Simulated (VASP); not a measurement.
# NbN (Fm-3m) in VASP: notebook

The runs below take NbN through single point, with PBE.

All numbers are computed with VASP 6.6.1; they aren't measurements. Logs are shortened: lines on timing, memory, paths and dates and some standing lists are left out, and cuts for length are marked.

### 1 The cell of the first run

The structure is cubic, space group Fm-3m (No. 225). The conventional cell has a = 4.382 Å, b = 4.382 Å, c = 4.382 Å, α = 90.00°, β = 90.00°, γ = 90.00°. Nb (site symmetry m-3m) has 6 N at 2.19 Å within 2.9 Å. N (site symmetry m-3m) has 6 Nb at 2.19 Å within 2.9 Å.

### 2 Single point, PBE, collinear spin

Contents of INCAR:

```
SYSTEM = NbN
PREC = Accurate
ENCUT = 600
EDIFF = 1E-6
ISMEAR = -1
SIGMA = 0.02
LREAL = .FALSE.
LASPH = .TRUE.
NELM = 200
ALGO = Normal
ISIF = 2
LWAVE = .FALSE.
LCHARG = .FALSE.
ISPIN = 2
MAGMOM = 0.13 0
LORBIT = 11
NUPDOWN = 0.13
LMAXMIX = 4
GGA = PE
NBANDS = 20
GGA_COMPAT = .FALSE.
```

Contents of KPOINTS:

```
regular mesh
0
G
  7 7 7
  0 0 0
```

Contents of POSCAR:

```
NbN
1.0
    0.0000000000      2.1910000000      2.1910000000
    2.1910000000      0.0000000000      2.1910000000
    2.1910000000      2.1910000000      0.0000000000
Nb N
1 1
Direct
    0.5000000000      0.5000000000      0.5000000000
    0.0000000000      0.0000000000      0.0000000000
```

Potentials or basis: VASP PAW PBE potentials, release 64 (Nb_sv, N).

On the command line:

```sh
$ cat potpaw_PBE.64/Nb_sv/POTCAR potpaw_PBE.64/N/POTCAR > POTCAR
$ mpirun -np 1 vasp_std > vasp.out
```

OUTCAR:

```text
SYSTEM = NbN
   PREC = Accurate
   ENCUT = 600
   EDIFF = 1E-6
   ISMEAR = -1
   LREAL = .FALSE.
   LASPH = .TRUE.
   NELM = 200
   ISIF = 2
   ISPIN = 2
   LORBIT = 11
   NUPDOWN = 0.13
   GGA = PE

 ion  position               nearest neighbor table
   1  0.500  0.500  0.500-   2 2.19   2 2.19   2 2.19   2 2.19   2 2.19   2 2.19
   2  0.000  0.000  0.000-   1 2.19   1 2.19   1 2.19   1 2.19   1 2.19   1 2.19

  LATTYP: Found a face centered cubic cell.
 ALAT       =     4.3820000000

  Lattice vectors:

 A1 = (   0.0000000000,   2.1910000000,   2.1910000000)
 A2 = (   2.1910000000,   0.0000000000,   2.1910000000)
 A3 = (   2.1910000000,   2.1910000000,   0.0000000000)

Analysis of symmetry for initial positions (statically):
=====================================================================
 Subroutine PRICEL returns:
 Original cell was already a primitive cell.

 Routine SETGRP: Setting up the symmetry group for a
 face centered cubic supercell.

 Subroutine GETGRP returns: Found 48 space group operations
 (whereof 48 operations were pure point group operations)
 out of a pool of 48 trial point group operations.

The static configuration has the point symmetry O_h .

Analysis of symmetry for dynamics (positions and initial velocities):
=====================================================================
 Subroutine PRICEL returns:
 Original cell was already a primitive cell.

 Routine SETGRP: Setting up the symmetry group for a
 face centered cubic supercell.

 Subroutine GETGRP returns: Found 48 space group operations
 (whereof 48 operations were pure point group operations)
 out of a pool of 48 trial point group operations.

The dynamic configuration has the point symmetry O_h .

Analysis of structural, dynamic, and magnetic symmetry:
=====================================================================
 Subroutine PRICEL returns:
 Original cell was already a primitive cell.

 Routine SETGRP: Setting up the symmetry group for a
 face centered cubic supercell.

 Subroutine GETGRP returns: Found 48 space group operations
 (whereof 48 operations were pure point group operations)
 out of a pool of 48 trial point group operations.

The overall configuration has the point symmetry O_h .

 Subroutine INISYM returns: Found 48 space group operations
 (whereof 48 operations are pure point group operations),
 and found     1 'primitive' translations

----------------------------------------------------------------------------------------

                                     Primitive cell

  volume of cell :      21.0357

  direct lattice vectors                    reciprocal lattice vectors
     0.000000000  2.191000000  2.191000000    -0.228206298  0.228206298  0.228206298
     2.191000000  0.000000000  2.191000000     0.228206298 -0.228206298  0.228206298
     2.191000000  2.191000000  0.000000000     0.228206298  0.228206298 -0.228206298

  length of vectors
     3.098541915  3.098541915  3.098541915     0.395264904  0.395264904  0.395264904

  position of ions in fractional coordinates (direct lattice)
     0.500000000  0.500000000  0.500000000
     0.000000000  0.000000000  0.000000000

  ion indices of the primitive-cell ions
   primitive index   ion index
                 1           1
                 2           2

----------------------------------------------------------------------------------------

 KPOINTS: regular mesh

Automatic generation of k-mesh.
 Grid dimensions read from file:
 generate k-points for:    7    7    7

 Generating k-lattice:

  Cartesian coordinates                     Fractional coordinates (reciprocal lattice)
    -0.032600900  0.032600900  0.032600900     0.142857143  0.000000000  0.000000000
     0.032600900 -0.032600900  0.032600900     0.000000000  0.142857143  0.000000000
     0.032600900  0.032600900 -0.032600900     0.000000000  0.000000000  0.142857143

  Length of vectors
     0.056466415  0.056466415  0.056466415

  Shift w.r.t. Gamma in fractional coordinates (k-lattice)
     0.000000000  0.000000000  0.000000000

 Subroutine IBZKPT returns following result:
 ===========================================

 Found     20 irreducible k-points:

 Following reciprocal coordinates:
            Coordinates               Weight
  0.000000  0.000000  0.000000      1.000000
  0.142857  0.000000  0.000000      8.000000
  0.285714  0.000000  0.000000      8.000000
  0.428571  0.000000  0.000000      8.000000
  0.142857  0.142857  0.000000      6.000000
  0.285714  0.142857  0.000000     24.000000
[... 12 lines left out ...]
 -0.428571  0.428571  0.142857     24.000000
 -0.285714  0.428571  0.142857     24.000000
   k-points           NKPTS =     20   k-points in BZ     NKDIM =     20   number of bands    NBANDS=     20
   number of dos      NEDOS =    301   number of ions     NIONS =      2
   total plane-waves  NPLWV =  21952
   dimension x,y,z NGX =    28 NGY =   28 NGZ =   28
   dimension x,y,z NGXF=    56 NGYF=   56 NGZF=   56
   ions per type =               1   1
   NGX,Y,Z   is equivalent  to a cutoff of  15.02, 15.02, 15.02 a.u.
   NGXF,Y,Z  is equivalent  to a cutoff of  30.05, 30.05, 30.05 a.u.
 SYSTEM =  NbN
   PREC   = accura    normal or accurate (medium, high low for compatibility)
   ISTART =      0    job   : 0-new  1-cont  2-samecut
   ICHARG =      2    charge: 1-file 2-atom 10-const
   ISPIN  =      2    spin polarized calculation?
   LNONCOLLINEAR =      F non collinear calculations
   LSORBIT =      F    spin-orbit coupling
   LASPH  =      T    aspherical Exc in radial PAW
   ENCUT  =  600.0 eV  44.10 Ry    6.64 a.u.   6.19  6.19  6.19*2*pi/ulx,y,z
   NELM   =    200;   NELMIN=  2; NELMDL= -5     # of ELM steps
   EDIFF  = 0.1E-05   stopping-criterion for ELM
   LREAL  =      F    real-space projection
   EDIFFG = 0.1E-04   stopping-criterion for IOM
   NSW    =      0    number of steps for IOM
   IBRION =     -1    ionic relax: 0-MD 1-quasi-New 2-CG
   NFREE  =      0    steps in history (QN), initial steepest desc. (CG)
   ISIF   =      2    stress and relaxation
   ISYM   =      2    0-nonsym 1-usesym 2-fastsym
   POTIM  = 0.5000    time-step for ionic-motion
   TEBEG  =    0.0;   TEEND  =   0.0 temperature during run
   PSTRESS=    0.0 pullay stress
   NELECT =      18.0000    total number of electrons
   NUPDOWN=       0.1300    fix difference up-down
   EMIN   =  10.00;   EMAX   =-10.00  energy-range for DOS
   EFERMI =   0.00;   METHOD = LEGACY
   ISMEAR =    -1;   SIGMA  =   0.02  broadening in eV -4-tet -1-fermi 0-gaus
   EFERMI_NEDOS =   21; number of points for ismear=-14 and -15
   IALGO  =     38    algorithm
   IMIX   =      4    mixing-type and parameters
     AMIX     =   0.40;   BMIX     =  1.00
     AMIX_MAG =   1.60;   BMIX_MAG =  1.00
  volume/ion in A,a.u.               =      10.52        70.98
  Fermi-wavevector in a.u.,A,eV,Ry     =   1.554223  2.937055 32.866351  2.415609
  Thomas-Fermi vector in A             =   2.658340
   LORBIT       =     11    0 simple, 1 ext, 2 COOP (PROOUT), +10 PAW based schemes
   GGA     = PE    functional components
   LHFCALC =     F    Hartree Fock is set to
   AEXX    =    0.0000 exact exchange contribution
   IVDW    =     0    specifies the selected vdW correction
   LEPSILON=     F    determine dielectric tensor
   LRPA    =     F    only Hartree local field effects (RPA)
 spin polarized calculation
  energy-cutoff  :      600.00
  volume of cell :       21.04
 maximum number of plane-waves:       725
 NGX is ok and might be reduce to    28

 number of electron      17.9999999 magnetization       0.1300000

 Free energy of the ion-electron system (eV)
  ---------------------------------------------------
  ext. energy  EPLUGINS =         0.00000000
  ---------------------------------------------------
  free energy    TOTEN  =       -20.53368561 eV

  energy without entropy =      -20.53212824  energy(sigma->0) =      -20.53290693

 E-fermi :  14.0286     XC(G=0): -13.4239

 val. band max:       14.0091441769   @ k =   0.0000   0.0000   0.0000
 cond. band min:      14.0634872267   @ k =   0.2857   0.0000   0.0000
 fundamental gap:      0.0543430499
 Fermi energy:        14.1549412088

 spin component 1

 k-point     1 :       0.0000    0.0000    0.0000
  band No.  band energies     occupation
      1     -42.3335      1.00000
      2     -17.9807      1.00000
      3     -17.9807      1.00000
      4     -17.9807      1.00000
      5      -3.5497      1.00000
      6      10.7733      1.00000
[... 12 lines left out ...]
     19      40.4468      0.00000
     20      40.4468      0.00000
[... 415 lines left out ...]
 k-point    20 :      -0.2857    0.4286    0.1429
  band No.  band energies     occupation
      1     -42.1506      1.00000
      2     -18.6448      1.00000
      3     -18.6192      1.00000
      4     -18.2933      1.00000
      5      -2.1188      1.00000
      6       7.1091      1.00000
[... 12 lines left out ...]
     19      33.8101      0.00000
     20      38.1790      0.00000
 Fermi energy:        14.0285947116

 spin component 2

 k-point     1 :       0.0000    0.0000    0.0000
  band No.  band energies     occupation
      1     -42.2604      1.00000
      2     -17.8983      1.00000
      3     -17.8983      1.00000
      4     -17.8983      1.00000
      5      -3.5365      1.00000
      6      10.7753      1.00000
[... 12 lines left out ...]
     19      40.5297      0.00000
     20      40.5297      0.00000
[... 415 lines left out ...]
 k-point    20 :      -0.2857    0.4286    0.1429
  band No.  band energies     occupation
      1     -42.0777      1.00000
      2     -18.5617      1.00000
      3     -18.5367      1.00000
      4     -18.2106      1.00000
      5      -2.1126      1.00000
      6       7.1430      1.00000
[... 12 lines left out ...]
     19      33.8838      0.00000
     20      38.2319      0.00000

------------------------ aborting loop because EDIFF is reached ----------------------------------------

  FORCE on cell =-STRESS in cart. coord.  units (eV):
  Direction    XX          YY          ZZ          XY          YZ          ZX
  --------------------------------------------------------------------------------------
  -------------------------------------------------------------------------------------
  Total        1.0287420      1.0287420      1.0287420     -0.0000000     -0.0000000      0.0000000
  in kB       78.3537770     78.3537770     78.3537770     -0.0000000     -0.0000000      0.0000000
  external PRESSURE =      78.3537770 kB  Pullay stress =       0.0000000 kB

 VOLUME and BASIS-vectors are now :
 -----------------------------------------------------------------------------
  energy-cutoff  :      600.00
  volume of cell :       21.04
      direct lattice vectors                 reciprocal lattice vectors
     0.000000000  2.191000000  2.191000000    -0.228206298  0.228206298  0.228206298
     2.191000000  0.000000000  2.191000000     0.228206298 -0.228206298  0.228206298
     2.191000000  2.191000000  0.000000000     0.228206298  0.228206298 -0.228206298

 POSITION                                       TOTAL-FORCE (eV/Angst)
 -----------------------------------------------------------------------------------
      2.19100      2.19100      2.19100        -0.000000     -0.000000      0.000000
      0.00000      0.00000      0.00000         0.000000      0.000000     -0.000000
 -----------------------------------------------------------------------------------
    total drift:                                0.000000      0.000000      0.000000

  FREE ENERGIE OF THE ION-ELECTRON SYSTEM (eV)
  ---------------------------------------------------
  free  energy   TOTEN  =       -20.5336856149 eV

  energy  without entropy=      -20.5321282366  energy(sigma->0) =      -20.53290693

 total charge

# of ion       s       p       d       tot
------------------------------------------
    1        2.152   6.060   2.446  10.658
    2        1.238   2.515   0.000   3.753
--------------------------------------------------
tot          3.390   8.575   2.446  14.411

 magnetization (x)

# of ion       s       p       d       tot
------------------------------------------
    1        0.001   0.001   0.105   0.106
    2       -0.000  -0.002   0.000  -0.002
--------------------------------------------------
tot          0.000  -0.001   0.105   0.104
```

It took 17 s on 1 thread of Intel Xeon Platinum 8488C (Sapphire Rapids), shared host; peak memory 0.18 GiB.

What came out:

- Free energy: -20.5337 eV
- Pressure: 7.8 GPa
- Net moment: 0.13 μB per cell
- Site moments: Nb +0.11; N -0.00 μB
- Valence electrons inside the program's atomic spheres: Nb 10.66; N 3.75

Caveat: the cell stands under pressure; the total moment is fixed, so each spin has its own Fermi level and the state may be an excited one.

### 3 Single point, PBE, collinear spin

Contents of INCAR:

```
  ALGO = Normal
  EDIFF = 1E-6
  ENCUT = 600
  GGA = PE
  GGA_COMPAT = False
  ISIF = 2
  ISMEAR = -1
  ISPIN = 2
  LASPH = True
  LCHARG = True
  LELF = True
  LMAXMIX = 4
  LORBIT = 11
  LREAL = False
  LVHAR = True
  LWAVE = False
  MAGMOM = 0.39 0
  NBANDS = 20
  NELM = 200
  NUPDOWN = 0.39
  PREC = Accurate
  SIGMA = 0.02
```

Contents of KPOINTS:

```
k-points
0
Gamma
  7 7 7
```

POSCAR is that of step 2.

Potentials or basis: VASP PAW PBE potentials, release 64 (Nb_sv, N).

On the command line:

```sh
$ cat potpaw_PBE.64/Nb_sv/POTCAR potpaw_PBE.64/N/POTCAR > POTCAR
$ mpirun -np 1 vasp_std > vasp.out
```

Run time: 20 s. Hardware: 1 thread of Intel Xeon Platinum 8488C (Sapphire Rapids), shared host; peak memory 0.18 GiB.

Results (log left out):

```yaml
Free_energy: -20.4715 eV
Pressure: 8.9 GPa
Net_moment: 0.39 μB per cell
Site_moments: Nb +0.28; N +0.02 μB
Valence_electrons_inside_the_program's_atomic_spheres: Nb 10.67; N 3.75
```

Caveat: the cell stands under pressure; the total moment is fixed, so each spin has its own Fermi level and the state may be an excited one.
